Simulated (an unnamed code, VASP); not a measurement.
## One calculation of Rb2Re, two programs

INCAR

```
SYSTEM = Rb2Re
  PREC = Accurate
  ENCUT = 560
  EDIFF = 1E-6
  ISMEAR = 0
  SIGMA = 0.1
  LREAL = .False.
  LASPH = .True.
  NELM = 120
  ALGO = Normal
  ISIF = 2
  LWAVE = .False.
  LCHARG = .False.
  GGA = PE
  NBANDS = 42
  GGA_COMPAT = .False.
```

File KPOINTS:

```
regular mesh
0
Gamma
  4 6 6
  0 0 0
```

Contents of POSCAR:

```
Rb2Re
1.0
    0.0000000000      0.0000000000      5.7144142310
    6.1394788611      0.0000000000      0.0000000000
   -3.0697394305      5.3169446597      0.0000000000
Rb Re
4 2
Direct
    0.2500000000      0.3333333333      0.6666666667
    0.7500000000      0.3333333333      0.6666666667
    0.2500000000      0.6666666667      0.3333333333
    0.7500000000      0.6666666667      0.3333333333
    0.0000000000      0.0000000000      0.0000000000
    0.5000000000      0.0000000000      0.0000000000
```

Input for the unnamed code:

```yaml
crystal:
  lattice:
    - [0.0, 0.0, 5.714414231]
    - [6.1394788611, 0.0, 0.0]
    - [-3.0697394305, 5.3169446597, 0.0]
  atoms:
    - { symbol: Rb, position: [0.25, 0.3333333333, 0.6666666667] }
    - { symbol: Rb, position: [0.75, 0.3333333333, 0.6666666667] }
    - { symbol: Rb, position: [0.25, 0.6666666667, 0.3333333333] }
    - { symbol: Rb, position: [0.75, 0.6666666667, 0.3333333333] }
    - { symbol: Re, position: [0.0, 0.0, 0.0] }
    - { symbol: Re, position: [0.5, 0.0, 0.0] }
basis:
  ecutwfc: 420
kpoints:
  mp_grid: { grid: [4, 6, 6] }
hamiltonian:
  xc: pbe
scf:
  occupations: { method: gaussian, width: 0.1 }
output:
  forces: true
  stress: true
  eigenvalues: true
```

Alike in both runs: task single point; functional PBE; k mesh 4 × 6 × 6; occupations gaussian, width 0.1 eV; no spin polarisation.

```csv
,VASP,unnamed code
version,VASP 6.6.1,unnamed code
potentials or method,"VASP PAW PBE potentials, release 64 (Rb_sv, Re_sv_GW)","scalar-relativistic, plane waves, PAW"
plane-wave cutoff (eV),560,420
valence electrons in the cell,66,66
```

|  | VASP | unnamed code | unnamed code less VASP |
| --- | --- | --- | --- |
| gap on the k mesh at the Fermi level (eV) | none | none | - |
| pressure (GPa) | -0.1 | 0.0 | +0.10 |
| traceless stress, the component that is largest in VASP (GPa) | 0.33 | 0.17 | -0.156 |

A gap of «none» marks a metal or a gap that the smearing closes. The functional is the same, so the differences come from potentials, cutoffs and numerics.

Spin-orbit coupling is off throughout.

How long it took:

|  | unnamed code | VASP |
| --- | --- | --- |
| wall time | 9.3 s | not given |
| run on | 1 thread | 1 core |
| processor | Arm Neoverse V1 | AMD EPYC 7R13 (Zen 3) |
| launch command | `dft run input.yaml --threads 1 --pin off --max-ram 2560MiB --backend cpu --events-out ev --progress --plain --runs-dir out` | `mpirun -np 1 vasp_std > vasp.out` |

Each run was timed once on a host shared with other jobs, which can slow it. A time includes anything else that the run computed. The unnamed code was a development build. These times show the scale of the cost.
